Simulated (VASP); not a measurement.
Crystal: ScAgTe2.

```xyz
4
Lattice="2.1122 1.2195 7.0120 -2.1122 1.2195 7.0120 0.0000 -2.4389 7.0120" Properties=species:S:1:pos:R:3 pbc="T T T"
Ag    2.1122    1.2195    7.0120
Sc    0.0000    0.0000   10.5179
Te    0.0000    0.0000    5.1908
Te    0.0000    0.0000   15.8451
```

| Quantity | Value |
| --- | --- |
| Program | VASP 6.6.1 |
| Task | relaxation of cell and atoms |
| Functional | PBEsol |
| Potentials or basis | VASP PAW PBE potentials, release 64 (Ag, Sc_sv, Te) |
| Cutoff | 600 eV |
| k mesh | 6 × 6 × 6 |
| Occupations | fermi-dirac, width 0.02 eV |
| Spin | no spin polarisation |

At the start: pressure -2.9 GPa; volume 27.09 Å³/atom.

Problem. Where does the relaxation end?

Solution. Over 9 steps the energy falls by 15.7 meV/atom and the volume is 25.58 Å³/atom (-5.6 %); space group R-3m (No. 166, to 0.1 Å) before and after.

Step by step:
```csv
step,energy change (eV),largest force (eV/Å),pressure (GPa),volume (Å³)
1,0.0000,0.0905,-2.94,108.36
2,-0.0472,0.2837,1.31,100.75
3,-0.0548,0.2323,0.04,102.71
4,-0.0590,0.1574,0.05,102.55
5,-0.0626,0.0011,0.06,102.22
6,-0.0627,0.0035,-0.06,102.42
7,-0.0627,0.0040,-0.06,102.44
8,-0.0628,0.0016,-0.01,102.36
9,-0.0628,0.0035,0.00,102.33
```

Final structure:
```xyz
4
Lattice="2.0779 1.1997 6.8418 -2.0779 1.1997 6.8418 0.0000 -2.3994 6.8418" Properties=species:S:1:pos:R:3 pbc="T T T"
Ag    0.0000    0.0000    0.0000
Sc    0.0000    0.0000   10.2627
Te    0.0000    0.0000    5.1011
Te    0.0000    0.0000   15.4242
```

Caveat: the PAW data sets were made with another functional, which shifts forces and pressure a little.

Run time: the PBEsol cell relaxation behind this (4 atoms in its input) took 9 min of wall time on one MPI rank of Intel Xeon 6975P-C (Granite Rapids). Command: `mpirun -np 1 vasp_std > vasp.out`. The host was shared with other jobs.
